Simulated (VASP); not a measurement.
# Li3Cl2 (P4/mbm) in VASP: single point with PBE

Aim: the single point of Li3Cl2 with PBE.

All numbers are computed with VASP 6.6.1; they aren't measurements. Logs are shortened: lines on timing, memory, paths and dates and some standing lists are left out, and cuts for length are marked.

**1. The cell of the first run**

The structure is tetragonal, space group P4/mbm (No. 127). Conventional cell: a = 7.046 Å, b = 7.046 Å, c = 3.822 Å, α = 90.00°, β = 90.00°, γ = 90.00°. Within 3.4 Å of Li (site symmetry 4/m) lie 4 Cl at 2.60 Å and 8 Li at 3.20 Å. Within 3.3 Å of Li (site symmetry m2m) lie 6 Cl at 2.37 to 3.18 Å and 4 Li at 3.20 Å. Within 3.2 Å of Cl (site symmetry m2m) lie 8 Li at 2.37 to 3.18 Å.

**2. Single point, PBE**

INCAR

```
PREC     = Accurate       # precision mode
ENCUT    = 520            # plane-wave cutoff, eV
EDIFF    = 1E-6           # SCF threshold, eV
ISMEAR   = 0              # smearing method
SIGMA    = 0.1            # smearing width, eV
LREAL    = False          # projectors in reciprocal space
LASPH    = True           # aspherical terms in the spheres
NELM     = 80             # most SCF steps
ALGO     = Normal         # electronic algorithm
ISIF     = 2              # what is computed and relaxed
LWAVE    = False          # write WAVECAR
LCHARG   = False          # write CHGCAR
GGA      = PE             # functional
NBANDS   = 34             # bands
```

KPOINTS

```
Automatic mesh
0
Gamma
  6 6 10
```

POSCAR

```
Li3Cl2
1.0
    7.0460771766      0.0000000000      0.0000000000
    0.0000000000      7.0460771766      0.0000000000
    0.0000000000      0.0000000000      3.8224258258
Li Cl
6 4
Direct
    0.0000000000      0.0000000000      0.0000000000
    0.5000000000      0.5000000000      0.0000000000
    0.1856049010      0.6856049010      0.5000000000
    0.3143950990      0.1856049010      0.5000000000
    0.8143950990      0.3143950990      0.5000000000
    0.6856049010      0.8143950990      0.5000000000
    0.3255300726      0.8255300726      0.0000000000
    0.1744699274      0.3255300726      0.0000000000
    0.6744699274      0.1744699274      0.0000000000
    0.8255300726      0.6744699274      0.0000000000
```

Potentials or basis: VASP PAW PBE potentials, release 64 (Li_sv, Cl).

On the command line:

```console
> cat potpaw_PBE.64/Li_sv/POTCAR potpaw_PBE.64/Cl/POTCAR > POTCAR
> mpirun -np 1 vasp_std > vasp.out
```

OUTCAR:

```text
PREC = Accurate
   ENCUT = 520
   EDIFF = 1E-6
   ISMEAR = 0
   LREAL = False
   LASPH = True
   NELM = 80
   ISIF = 2
   GGA = PE

 ion  position               nearest neighbor table
   1  0.000  0.000  0.000-   7 2.60   8 2.60   9 2.60  10 2.60
   2  0.500  0.500  0.000-   7 2.60   8 2.60   9 2.60  10 2.60
   3  0.186  0.686  0.500-   7 2.37   7 2.37
   4  0.314  0.186  0.500-   8 2.37   8 2.37
   5  0.814  0.314  0.500-   9 2.37   9 2.37
   6  0.686  0.814  0.500-  10 2.37  10 2.37
   7  0.326  0.826  0.000-   3 2.37   3 2.37   1 2.60   2 2.60
   8  0.174  0.326  0.000-   4 2.37   4 2.37   1 2.60   2 2.60
   9  0.674  0.174  0.000-   5 2.37   5 2.37   1 2.60   2 2.60
  10  0.826  0.674  0.000-   6 2.37   6 2.37   1 2.60   2 2.60

  LATTYP: Found a simple tetragonal cell.
 ALAT       =     7.0460771766
 C/A-ratio  =     0.5424899174

  Lattice vectors:

 A1 = (   7.0460771766,   0.0000000000,   0.0000000000)
 A2 = (   0.0000000000,   7.0460771766,   0.0000000000)
 A3 = (   0.0000000000,   0.0000000000,   3.8224258258)

Analysis of symmetry for initial positions (statically):
=====================================================================
 Subroutine PRICEL returns:
 Original cell was already a primitive cell.

 Routine SETGRP: Setting up the symmetry group for a
 simple tetragonal supercell.

 Subroutine GETGRP returns: Found 16 space group operations
 (whereof  8 operations were pure point group operations)
 out of a pool of 16 trial point group operations.

The static configuration has the point symmetry C_4h.
 The point group associated with its full space group is D_4h.

Analysis of symmetry for dynamics (positions and initial velocities):
=====================================================================
 Subroutine PRICEL returns:
 Original cell was already a primitive cell.

 Routine SETGRP: Setting up the symmetry group for a
 simple tetragonal supercell.

 Subroutine GETGRP returns: Found 16 space group operations
 (whereof  8 operations were pure point group operations)
 out of a pool of 16 trial point group operations.

The dynamic configuration has the point symmetry C_4h.
 The point group associated with its full space group is D_4h.

 Subroutine INISYM returns: Found 16 space group operations
 (whereof  8 operations are pure point group operations),
 and found     1 'primitive' translations

----------------------------------------------------------------------------------------

                                     Primitive cell

  volume of cell :     189.7728

  direct lattice vectors                    reciprocal lattice vectors
     7.046077177  0.000000000  0.000000000     0.141922942  0.000000000  0.000000000
     0.000000000  7.046077177  0.000000000     0.000000000  0.141922942  0.000000000
     0.000000000  0.000000000  3.822425826     0.000000000  0.000000000  0.261613971

  length of vectors
     7.046077177  7.046077177  3.822425826     0.141922942  0.141922942  0.261613971

  position of ions in fractional coordinates (direct lattice)
     0.000000000  0.000000000  0.000000000
     0.500000000  0.500000000  0.000000000
     0.185604901  0.685604901  0.500000000
     0.314395099  0.185604901  0.500000000
     0.814395099  0.314395099  0.500000000
     0.685604901  0.814395099  0.500000000
     0.325530073  0.825530073  0.000000000
     0.174469927  0.325530073  0.000000000
     0.674469927  0.174469927  0.000000000
     0.825530073  0.674469927  0.000000000

  ion indices of the primitive-cell ions
   primitive index   ion index
                 1           1
                 2           2
                 3           3
                 4           4
                 5           5
                 6           6
                 7           7
                 8           8
                 9           9
                10          10

----------------------------------------------------------------------------------------

 KPOINTS: Automatic mesh

Automatic generation of k-mesh.
 Grid dimensions read from file:
 generate k-points for:    6    6   10

 Generating k-lattice:

  Cartesian coordinates                     Fractional coordinates (reciprocal lattice)
     0.023653824  0.000000000  0.000000000     0.166666667  0.000000000  0.000000000
     0.000000000  0.023653824  0.000000000     0.000000000  0.166666667  0.000000000
     0.000000000  0.000000000  0.026161397     0.000000000  0.000000000  0.100000000

  Length of vectors
     0.023653824  0.023653824  0.026161397

  Shift w.r.t. Gamma in fractional coordinates (k-lattice)
     0.000000000  0.000000000  0.000000000

 Subroutine IBZKPT returns following result:
 ===========================================

 Found     60 irreducible k-points:

 Following reciprocal coordinates:
            Coordinates               Weight
  0.000000  0.000000  0.000000      1.000000
  0.166667  0.000000  0.000000      4.000000
  0.333333  0.000000  0.000000      4.000000
  0.500000  0.000000  0.000000      2.000000
  0.166667  0.166667  0.000000      4.000000
  0.333333  0.166667  0.000000      8.000000
[... 16 lines left out ...]
  0.333333  0.000000  0.200000      8.000000
  0.500000  0.000000  0.200000      4.000000
 [... further k-points ...]
   k-points           NKPTS =     60   k-points in BZ     NKDIM =     60   number of bands    NBANDS=     34
   number of dos      NEDOS =    301   number of ions     NIONS =     10
   total plane-waves  NPLWV =  81648
   dimension x,y,z NGX =    54 NGY =   54 NGZ =   28
   dimension x,y,z NGXF=   108 NGYF=  108 NGZF=   56
   ions per type =               6   4
   NGX,Y,Z   is equivalent  to a cutoff of  12.74, 12.74, 12.18 a.u.
   NGXF,Y,Z  is equivalent  to a cutoff of  25.48, 25.48, 24.36 a.u.
 SYSTEM =  unknown system
   PREC   = accura    normal or accurate (medium, high low for compatibility)
   ISTART =      0    job   : 0-new  1-cont  2-samecut
   ICHARG =      2    charge: 1-file 2-atom 10-const
   ISPIN  =      1    spin polarized calculation?
   LNONCOLLINEAR =      F non collinear calculations
   LSORBIT =      F    spin-orbit coupling
   LASPH  =      T    aspherical Exc in radial PAW
   ENCUT  =  520.0 eV  38.22 Ry    6.18 a.u.  13.10 13.10  7.11*2*pi/ulx,y,z
   NELM   =     80;   NELMIN=  2; NELMDL= -5     # of ELM steps
   EDIFF  = 0.1E-05   stopping-criterion for ELM
   LREAL  =      F    real-space projection
   EDIFFG = 0.1E-04   stopping-criterion for IOM
   NSW    =      0    number of steps for IOM
   IBRION =     -1    ionic relax: 0-MD 1-quasi-New 2-CG
   NFREE  =      0    steps in history (QN), initial steepest desc. (CG)
   ISIF   =      2    stress and relaxation
   ISYM   =      2    0-nonsym 1-usesym 2-fastsym
   POTIM  = 0.5000    time-step for ionic-motion
   TEBEG  =    0.0;   TEEND  =   0.0 temperature during run
   PSTRESS=    0.0 pullay stress
   NELECT =      46.0000    total number of electrons
   NUPDOWN=      -1.0000    fix difference up-down
   EMIN   =  10.00;   EMAX   =-10.00  energy-range for DOS
   EFERMI =   0.00;   METHOD = LEGACY
   ISMEAR =     0;   SIGMA  =   0.10  broadening in eV -4-tet -1-fermi 0-gaus
   EFERMI_NEDOS =   21; number of points for ismear=-14 and -15
   IALGO  =     38    algorithm
   IMIX   =      4    mixing-type and parameters
     AMIX     =   0.40;   BMIX     =  1.00
     AMIX_MAG =   1.60;   BMIX_MAG =  1.00
  volume/ion in A,a.u.               =      18.98       128.06
  Fermi-wavevector in a.u.,A,eV,Ry     =   1.020742  1.928923 14.176115  1.041915
  Thomas-Fermi vector in A             =   2.154329
   LORBIT       =      0    0 simple, 1 ext, 2 COOP (PROOUT), +10 PAW based schemes
   GGA     = PE    functional components
   LHFCALC =     F    Hartree Fock is set to
   AEXX    =    0.0000 exact exchange contribution
   IVDW    =     0    specifies the selected vdW correction
   LEPSILON=     F    determine dielectric tensor
   LRPA    =     F    only Hartree local field effects (RPA)
 non-spin polarized calculation
 Gauss-broadening in eV      SIGMA  =   0.10
  energy-cutoff  :      520.00
  volume of cell :      189.77
 maximum number of plane-waves:      5182
 NGX is ok and might be reduce to    54

 number of electron      45.9999994 magnetization

 Free energy of the ion-electron system (eV)
  ---------------------------------------------------
  ext. energy  EPLUGINS =         0.00000000
  ---------------------------------------------------
  free energy    TOTEN  =       -30.66446379 eV

  energy without entropy =      -30.64304675  energy(sigma->0) =      -30.65375527

 E-fermi :   4.0884     XC(G=0):  -8.0313

 val. band max:        4.0731960759   @ k =   0.5000   0.1667   0.3000
 cond. band min:       4.0907861585   @ k =   0.5000   0.1667   0.1000
 fundamental gap:      0.0175900826
 Fermi energy:         4.0883939283

 k-point     1 :       0.0000    0.0000    0.0000
  band No.  band energies     occupation
      1     -44.3047      2.00000
      2     -44.3038      2.00000
      3     -44.3038      2.00000
      4     -44.3033      2.00000
      5     -43.7661      2.00000
      6     -43.7661      2.00000
[... 26 lines left out ...]
     33       8.6444      0.00000
     34       8.7096      0.00000

 k-point     2 :       0.1667    0.0000    0.0000
  band No.  band energies     occupation
      1     -44.3047      2.00000
      2     -44.3038      2.00000
      3     -44.3037      2.00000
      4     -44.3033      2.00000
      5     -43.7661      2.00000
      6     -43.7661      2.00000
[... 26 lines left out ...]
     33       8.6540      0.00000
     34       8.7008      0.00000
[... 775 lines left out ...]
     33       8.8236      0.00000
     34       9.3365      0.00000

 k-point    24 :       0.5000    0.0000    0.2000
  band No.  band energies     occupation
      1     -44.3041      2.00000
      2     -44.3041      2.00000
      3     -44.3033      2.00000
      4     -44.3033      2.00000
      5     -43.7660      2.00000
      6     -43.7660      2.00000
[... 26 lines left out ...]
     33       9.1846      0.00000
     34       9.1903      0.00000

 [... further k-points ...]

------------------------ aborting loop because EDIFF is reached ----------------------------------------

  FORCE on cell =-STRESS in cart. coord.  units (eV):
  Direction    XX          YY          ZZ          XY          YZ          ZX
  --------------------------------------------------------------------------------------
  -------------------------------------------------------------------------------------
  Total       -0.1390866     -0.1390866     -0.1084118      0.0000000     -0.0000000     -0.0000000
  in kB       -1.1742538     -1.1742538     -0.9152783      0.0000000     -0.0000000     -0.0000000
  external PRESSURE =      -1.0879286 kB  Pullay stress =       0.0000000 kB

 VOLUME and BASIS-vectors are now :
 -----------------------------------------------------------------------------
  energy-cutoff  :      520.00
  volume of cell :      189.77
      direct lattice vectors                 reciprocal lattice vectors
     7.046077177  0.000000000  0.000000000     0.141922942  0.000000000  0.000000000
     0.000000000  7.046077177  0.000000000     0.000000000  0.141922942  0.000000000
     0.000000000  0.000000000  3.822425826     0.000000000  0.000000000  0.261613971

 POSITION                                       TOTAL-FORCE (eV/Angst)
 -----------------------------------------------------------------------------------
      0.00000      0.00000      0.00000         0.000000     -0.000000      0.000000
      3.52304      3.52304      0.00000         0.000000     -0.000000      0.000000
      1.30779      4.83083      1.91121        -0.001318     -0.001318      0.000000
      2.21525      1.30779      1.91121         0.001318     -0.001318     -0.000000
      5.73829      2.21525      1.91121         0.001318      0.001318      0.000000
      4.83083      5.73829      1.91121        -0.001318      0.001318      0.000000
      2.29371      5.81675      0.00000        -0.001807     -0.001807      0.000000
      1.22933      2.29371      0.00000         0.001807     -0.001807      0.000000
      4.75237      1.22933      0.00000         0.001807      0.001807     -0.000000
      5.81675      4.75237      0.00000        -0.001807      0.001807     -0.000000
 -----------------------------------------------------------------------------------
    total drift:                                0.000000      0.000000      0.000000

  FREE ENERGIE OF THE ION-ELECTRON SYSTEM (eV)
  ---------------------------------------------------
  free  energy   TOTEN  =       -30.6644637891 eV

  energy  without entropy=      -30.6430467542  energy(sigma->0) =      -30.65375527
```

Wall time 8.9 min (1 thread of Intel Xeon 8259CL, shared host); peak memory 0.44 GiB.

What came out:

```
Free energy            : -30.6645 eV
Band gap on the k mesh : zero (bands 23 and 24 overlap by 0.62 eV)
```

Forces on the atoms (eV/Å):
```
Li   0.000  0.000  0.000
Li   0.000  0.000  0.000
Li  -0.001 -0.001  0.000
Li   0.001 -0.001  0.000
Li   0.001  0.001  0.000
Li  -0.001  0.001  0.000
Cl  -0.002 -0.002  0.000
Cl   0.002 -0.002  0.000
Cl   0.002  0.002  0.000
Cl  -0.002  0.002  0.000
```

Levels at points of the mesh, in eV from the Fermi level:
```
           k point  band 19  band 20  band 21  band 22  band 23  band 24  band 25  band 26  band 27  band 28
(0.00, 0.00, 0.00)    -5.37    -5.25    -5.04    -5.04    -1.07     1.26     1.49     1.49     1.90     2.89
(0.50, 0.00, 0.00)    -5.42    -5.42    -5.26    -5.26    -0.15    -0.15     1.57     1.57     2.97     2.97
(0.50, 0.50, 0.00)    -5.52    -5.52    -5.27    -5.27     0.15     0.15     0.95     0.95     3.77     3.77
(0.00, 0.00, 0.50)    -5.61    -5.10    -4.97    -4.97    -1.23     1.05     1.69     2.04     2.04     2.26
(0.50, 0.00, 0.50)    -5.66    -5.66    -5.16    -5.16    -0.41    -0.41     2.03     2.03     3.23     3.23
(0.50, 0.50, 0.50)    -5.99    -5.99    -5.17    -5.17    -0.22    -0.22     2.16     2.16     2.55     2.55
```

Caveat: the cutoff is under 1.25 times the usual one of these potentials, so pressure, stress and relaxed cells hold a basis-set (Pulay) error.
